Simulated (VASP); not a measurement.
# GaP (Imm2) in VASP: further runs

GaP is run at these levels: PBEsol; tasks: relaxation of the atoms.

All numbers are computed with VASP 6.6.1; they aren't measurements. Logs are shortened: lines on timing, memory, paths and dates and some standing lists are left out, and cuts for length are marked.

### Step 1. The cell of the first run

It takes space group Imm2 (No. 44, orthorhombic). Conventional cell: a = 3.844 Å, b = 3.884 Å, c = 5.416 Å, α = 90.00°, β = 90.00°, γ = 90.00°. Ga (site symmetry mm2) has 4 P at 2.36 Å within 3.1 Å. Within 3.1 Å of P (site symmetry mm2) lie 4 Ga at 2.36 Å.

### Step 2. Relaxation of the atoms, PBEsol (strained cell)

The input, INCAR:

```
SYSTEM = GaP
  PREC = Accurate
  ENCUT = 450
  EDIFF = 1E-7
  ISMEAR = 0
  SIGMA = 0.02
  LREAL = .False.
  LASPH = .True.
  NELM = 120
  ALGO = Normal
  ISIF = 2
  LWAVE = .False.
  LCHARG = .False.
  GGA = PS
  IBRION = 2
  NSW = 60
  EDIFFG = -0.002
  GGA_COMPAT = .False.
  NELMIN = 4
```

The input, KPOINTS:

```
Automatic mesh
0
Gamma
  8 8 8
  0 0 0
```

The input, POSCAR:

```
GaP
1.0
    0.0143641876      2.7322673286      2.7078851950
    2.7322673286      0.0143641876      2.7078851950
    2.7466315162      2.7466315162      0.0000000000
Ga P
1 1
Direct
    0.0007468819      0.0007468819     -0.0007468819
    0.2492531181      0.2492531181      0.2507468819
```

Potentials or basis: VASP PAW PBE potentials, release 64 (Ga_d, P).

Launch:

```console
$ cat potpaw_PBE.64/Ga_d/POTCAR potpaw_PBE.64/P/POTCAR > POTCAR
$ mpirun -np 1 vasp_std > vasp.out
```

OUTCAR:

```text
SYSTEM = GaP
   PREC = Accurate
   ENCUT = 450
   EDIFF = 1E-7
   ISMEAR = 0
   LREAL = .False.
   LASPH = .True.
   NELM = 120
   ISIF = 2
   GGA = PS
   IBRION = 2
   NSW = 60
   EDIFFG = -0.002
   NELMIN = 4

 ion  position               nearest neighbor table
   1  0.001  0.001  0.999-   2 2.36   2 2.36   2 2.36   2 2.36
   2  0.249  0.249  0.251-   1 2.36   1 2.36   1 2.36   1 2.36

  LATTYP: Found a body centered orthorhombic cell.
 ALAT       =     3.8436954832
 B/A-ratio  =     1.0105700511
 C/A-ratio  =     1.4090008987

  Lattice vectors:

 A1 = (   2.7322673286,   0.0143641876,  -2.7078851950)
 A2 = (  -2.7322673286,  -0.0143641876,  -2.7078851950)
 A3 = (   0.0143641876,   2.7322673286,   2.7078851950)

Analysis of symmetry for initial positions (statically):
=====================================================================
 Subroutine PRICEL returns:
 Original cell was already a primitive cell.

 Routine SETGRP: Setting up the symmetry group for a
 body centered orthorhombic supercell.

 Subroutine GETGRP returns: Found  4 space group operations
 (whereof  4 operations were pure point group operations)
 out of a pool of  8 trial point group operations.

The static configuration has the point symmetry C_2v.

Analysis of symmetry for dynamics (positions and initial velocities):
=====================================================================
 Subroutine PRICEL returns:
 Original cell was already a primitive cell.

 Routine SETGRP: Setting up the symmetry group for a
 body centered orthorhombic supercell.

 Subroutine GETGRP returns: Found  4 space group operations
 (whereof  4 operations were pure point group operations)
 out of a pool of  8 trial point group operations.

The dynamic configuration has the point symmetry C_2v.

 Subroutine INISYM returns: Found  4 space group operations
 (whereof  4 operations are pure point group operations),
 and found     1 'primitive' translations

----------------------------------------------------------------------------------------

                                     Primitive cell

  volume of cell :      40.4292

  direct lattice vectors                    reciprocal lattice vectors
     0.014364188  2.732267329  2.707885195    -0.183965349  0.183965349  0.184645937
     2.732267329  0.014364188  2.707885195     0.183965349 -0.183965349  0.184645937
     2.746631516  2.746631516  0.000000000     0.182041165  0.182041165 -0.184645937

  length of vectors
     3.846834194  3.846834194  3.884323541     0.319030753  0.319030753  0.316815551

  position of ions in fractional coordinates (direct lattice)
     0.000746882  0.000746882  0.999253118
     0.249253118  0.249253118  0.250746882

  ion indices of the primitive-cell ions
   primitive index   ion index
                 1           1
                 2           2

----------------------------------------------------------------------------------------

 KPOINTS: Automatic mesh

Automatic generation of k-mesh.
 Grid dimensions read from file:
 generate k-points for:    8    8    8

 Generating k-lattice:

  Cartesian coordinates                     Fractional coordinates (reciprocal lattice)
    -0.022995669  0.022995669  0.023080742     0.125000000  0.000000000  0.000000000
     0.022995669 -0.022995669  0.023080742     0.000000000  0.125000000  0.000000000
     0.022755146  0.022755146 -0.023080742    -0.000000000 -0.000000000  0.125000000

  Length of vectors
     0.039878844  0.039878844  0.039601944

  Shift w.r.t. Gamma in fractional coordinates (k-lattice)
     0.000000000  0.000000000  0.000000000

 Subroutine IBZKPT returns following result:
 ===========================================

 Found     95 irreducible k-points:

 Following reciprocal coordinates:
            Coordinates               Weight
  0.000000  0.000000  0.000000      1.000000
  0.125000  0.000000  0.000000      4.000000
  0.250000  0.000000  0.000000      4.000000
  0.375000  0.000000  0.000000      4.000000
  0.500000  0.000000  0.000000      2.000000
  0.125000  0.125000  0.000000      2.000000
[... 16 lines left out ...]
  0.125000  0.000000  0.125000      4.000000
  0.250000  0.000000  0.125000      8.000000
 [... further k-points ...]
   k-points           NKPTS =     95   k-points in BZ     NKDIM =     95   number of bands    NBANDS=     13
   number of dos      NEDOS =    301   number of ions     NIONS =      2
   total plane-waves  NPLWV =  21952
   dimension x,y,z NGX =    28 NGY =   28 NGZ =   28
   dimension x,y,z NGXF=    56 NGYF=   56 NGZF=   56
   ions per type =               1   1
   NGX,Y,Z   is equivalent  to a cutoff of  12.10, 12.10, 11.98 a.u.
   NGXF,Y,Z  is equivalent  to a cutoff of  24.20, 24.20, 23.97 a.u.
 SYSTEM =  GaP
   PREC   = accura    normal or accurate (medium, high low for compatibility)
   ISTART =      0    job   : 0-new  1-cont  2-samecut
   ICHARG =      2    charge: 1-file 2-atom 10-const
   ISPIN  =      1    spin polarized calculation?
   LNONCOLLINEAR =      F non collinear calculations
   LSORBIT =      F    spin-orbit coupling
   LASPH  =      T    aspherical Exc in radial PAW
   ENCUT  =  450.0 eV  33.07 Ry    5.75 a.u.   6.65  6.65  6.72*2*pi/ulx,y,z
   NELM   =    120;   NELMIN=  4; NELMDL= -5     # of ELM steps
   EDIFF  = 0.1E-06   stopping-criterion for ELM
   LREAL  =      F    real-space projection
   EDIFFG = -.2E-02   stopping-criterion for IOM
   NSW    =     60    number of steps for IOM
   IBRION =      2    ionic relax: 0-MD 1-quasi-New 2-CG
   NFREE  =      1    steps in history (QN), initial steepest desc. (CG)
   ISIF   =      2    stress and relaxation
   ISYM   =      2    0-nonsym 1-usesym 2-fastsym
   POTIM  = 0.5000    time-step for ionic-motion
   TEBEG  =    0.0;   TEEND  =   0.0 temperature during run
   PSTRESS=    0.0 pullay stress
   NELECT =      18.0000    total number of electrons
   NUPDOWN=      -1.0000    fix difference up-down
   EMIN   =  10.00;   EMAX   =-10.00  energy-range for DOS
   EFERMI =   0.00;   METHOD = LEGACY
   ISMEAR =     0;   SIGMA  =   0.02  broadening in eV -4-tet -1-fermi 0-gaus
   EFERMI_NEDOS =   21; number of points for ismear=-14 and -15
   IALGO  =     38    algorithm
   IMIX   =      4    mixing-type and parameters
     AMIX     =   0.40;   BMIX     =  1.00
     AMIX_MAG =   1.60;   BMIX_MAG =  1.00
  volume/ion in A,a.u.               =      20.21       136.41
  Fermi-wavevector in a.u.,A,eV,Ry     =   1.250069  2.362289 21.261464  1.562674
  Thomas-Fermi vector in A             =   2.384081
   LORBIT       =      0    0 simple, 1 ext, 2 COOP (PROOUT), +10 PAW based schemes
   GGA     = PS    functional components
   LHFCALC =     F    Hartree Fock is set to
   AEXX    =    0.0000 exact exchange contribution
   IVDW    =     0    specifies the selected vdW correction
   LEPSILON=     F    determine dielectric tensor
   LRPA    =     F    only Hartree local field effects (RPA)
 conjugate gradient relaxation of ions
 non-spin polarized calculation
 Gauss-broadening in eV      SIGMA  =   0.02
  energy-cutoff  :      450.00
  volume of cell :       40.43
 maximum number of plane-waves:       899
   NGX = 13   NGY = 13   NGZ = 13

 number of electron      18.0000013 magnetization

 Free energy of the ion-electron system (eV)
  ---------------------------------------------------
  ext. energy  EPLUGINS =         0.00000000
  ---------------------------------------------------
  free energy    TOTEN  =        -9.91874701 eV

  energy without entropy =       -9.91874701  energy(sigma->0) =       -9.91874701

 E-fermi :   4.7678     XC(G=0): -10.0271

 val. band max:        4.6138798147   @ k =   0.0000   0.0000   0.0000
 cond. band min:       6.0212726259   @ k =   0.5000   0.5000   0.0000
 fundamental gap:      1.4073928112
 Fermi energy:         4.7677768588

 k-point     1 :       0.0000    0.0000    0.0000
  band No.  band energies     occupation
      1      -9.9631      2.00000
      2      -9.9625      2.00000
      3      -9.9602      2.00000
      4      -9.8615      2.00000
      5      -9.8602      2.00000
      6      -7.9518      2.00000
      7       4.5253      2.00000
      8       4.6059      2.00000
      9       4.6139      2.00000
     10       6.3374      0.00000
     11       8.3546      0.00000
     12       8.4009      0.00000
     13       8.4765      0.00000

 k-point     2 :       0.1250    0.0000    0.0000
  band No.  band energies     occupation
      1      -9.9765      2.00000
      2      -9.9576      2.00000
      3      -9.9562      2.00000
      4      -9.8616      2.00000
      5      -9.8603      2.00000
      6      -7.7459      2.00000
      7       2.9622      2.00000
      8       4.2859      2.00000
      9       4.3756      2.00000
     10       6.9357      0.00000
     11       8.7135      0.00000
     12       8.7854      0.00000
     13       9.0229      0.00000

 k-point     3 :       0.2500    0.0000    0.0000
  band No.  band energies     occupation
      1     -10.0075      2.00000
      2      -9.9472      2.00000
      3      -9.9459      2.00000
      4      -9.8603      2.00000
      5      -9.8589      2.00000
      6      -7.1615      2.00000
      7       0.6948      2.00000
      8       3.8389      2.00000
      9       3.9360      2.00000
     10       6.6141      0.00000
     11       9.2160      0.00000
     12       9.2990      0.00000
     13      10.8716      0.00000
[... 305 lines left out ...]
 k-point    23 :       0.1250    0.0000    0.1250
  band No.  band energies     occupation
      1      -9.9855      2.00000
      2      -9.9533      2.00000
      3      -9.9511      2.00000
      4      -9.8647      2.00000
      5      -9.8579      2.00000
      6      -7.6814      2.00000
      7       2.9974      2.00000
      8       3.9157      2.00000
      9       3.9499      2.00000
     10       7.5206      0.00000
     11       7.9859      0.00000
     12       9.3353      0.00000
     13       9.3965      0.00000

 k-point    24 :       0.2500    0.0000    0.1250
  band No.  band energies     occupation
      1     -10.0099      2.00000
      2      -9.9439      2.00000
      3      -9.9410      2.00000
      4      -9.8678      2.00000
      5      -9.8549      2.00000
      6      -7.2224      2.00000
      7       1.2867      2.00000
      8       3.4052      2.00000
      9       3.4749      2.00000
     10       7.4440      0.00000
     11       8.3699      0.00000
     12      10.1038      0.00000
     13      10.1827      0.00000

 [... further k-points ...]
[... 5 lines left out ...]
  --------------------------------------------------------------------------------------
  -------------------------------------------------------------------------------------
  Total       -0.2036681     -0.2036681     -0.0386876     -0.1755110      0.0000000      0.0000000
  in kB       -8.0712163     -8.0712163     -1.5331606     -6.9553703      0.0000000      0.0000000
  external PRESSURE =      -5.8918644 kB  Pullay stress =       0.0000000 kB

 VOLUME and BASIS-vectors are now :
 -----------------------------------------------------------------------------
  energy-cutoff  :      450.00
  volume of cell :       40.43
      direct lattice vectors                 reciprocal lattice vectors
     0.014364188  2.732267329  2.707885195    -0.183965349  0.183965349  0.184645937
     2.732267329  0.014364188  2.707885195     0.183965349 -0.183965349  0.184645937
     2.746631516  2.746631516  0.000000000     0.182041165  0.182041165 -0.184645937

 POSITION                                       TOTAL-FORCE (eV/Angst)
 -----------------------------------------------------------------------------------
      2.74663      2.74663      0.00404        -0.000000     -0.000000     -0.001897
      1.37332      1.37332      1.34990         0.000000      0.000000      0.001897
 -----------------------------------------------------------------------------------
    total drift:                                0.000001      0.000001     -0.000241

  FREE ENERGIE OF THE ION-ELECTRON SYSTEM (eV)
  ---------------------------------------------------
  free  energy   TOTEN  =        -9.9187470061 eV

  energy  without entropy=       -9.9187470061  energy(sigma->0) =       -9.91874701

 reached required accuracy - stopping structural energy minimisation
```

Run time: 72 s. Hardware: 1 thread of Intel Xeon 8259CL, shared host; peak memory 0.18 GiB.

What came out:

```yaml
Free_energy: -9.9187 eV
Pressure_after_relaxing: -0.6 GPa
Band_gap_on_the_k_mesh: 1.41 eV (least direct gap 1.72 eV)
```

Final structure:
```
CELL_PARAMETERS angstrom
0.01436 2.73227 2.70789
2.73227 0.01436 2.70789
2.74663 2.74663 0.00000
ATOMIC_POSITIONS crystal
Ga 0.00075 0.00075 0.99925
P 0.24925 0.24925 0.25075
```

Caveat: the cell differs from its parent crystal (strained cell); the relaxation stopped at its first step, so nothing moved; the PAW data sets were made with another functional, which shifts forces and pressure a little. A k mesh can miss the band edges.

### Step 3. Relaxation of the atoms, PBEsol (strained cell)

The input, INCAR:

```
SYSTEM = GaP
PREC = Accurate
ENCUT = 450
EDIFF = 1E-7
ISMEAR = 0
SIGMA = 0.02
LREAL = .FALSE.
LASPH = .TRUE.
NELM = 120
ALGO = Normal
ISIF = 2
LWAVE = .FALSE.
LCHARG = .FALSE.
GGA = PS
IBRION = 2
NSW = 60
EDIFFG = -0.002
GGA_COMPAT = .FALSE.
NELMIN = 4
```

The input, KPOINTS:

```
regular mesh
0
G
  8 8 8
  0 0 0
```

The input, POSCAR:

```
GaP
1.0
    0.0137877349      2.7328437813      2.7074863623
    2.7328437813      0.0137877349      2.7074863623
    2.7466315162      2.7466315162      0.0000000000
Ga P
1 1
Direct
    0.0007468819      0.0007468819     -0.0007468819
    0.2492531181      0.2492531181      0.2507468819
```

Potentials or basis: VASP PAW PBE potentials, release 64 (Ga_d, P).

Launch:

```console
$ cat potpaw_PBE.64/Ga_d/POTCAR potpaw_PBE.64/P/POTCAR > POTCAR
$ mpirun -np 1 vasp_std > vasp.out
```

Wall time 92 s (1 thread of Intel Xeon 8259CL, shared host); peak memory 0.18 GiB.

The run converged. Its results:

* Free energy: -9.9187 eV
* Energy gained by relaxing: 0.0 meV/atom
* Ionic steps: 2
* Pressure after relaxing: -0.6 GPa
* Band gap on the k mesh: 1.41 eV (least direct gap 1.72 eV)

Stress tensor (GPa, compression positive):
```
-0.84 -0.67  0.00
-0.67 -0.84  0.00
 0.00  0.00 -0.16
```

Final structure:
```
Ga P
1.0
     0.01379    2.73284    2.70749
     2.73284    0.01379    2.70749
     2.74663    2.74663    0.00000
Ga P
1 1
Direct
  0.00070 0.00070 0.99930
  0.24930 0.24930 0.25070
```

Levels at points of the mesh, in eV from the valence-band top:
```
           k point  band 7  band 8  band 9  band 10  band 11  band 12
(0.00, 0.00, 0.00)   -0.09   -0.01    0.00     1.72     3.74     3.78
(0.50, 0.00, 0.00)   -6.73   -1.24   -1.14     1.50     4.54     4.65
(0.50, 0.50, 0.00)   -6.80   -2.85   -2.73     1.41     1.65    10.50
(0.00, 0.00, 0.50)   -6.75   -1.16   -1.12     1.60     4.62     4.66
(0.50, 0.00, 0.50)   -6.87   -2.73   -2.72     1.50     1.71    10.50
```

Caveat: the cell differs from its parent crystal (strained cell); the PAW data sets were made with another functional, which shifts forces and pressure a little.
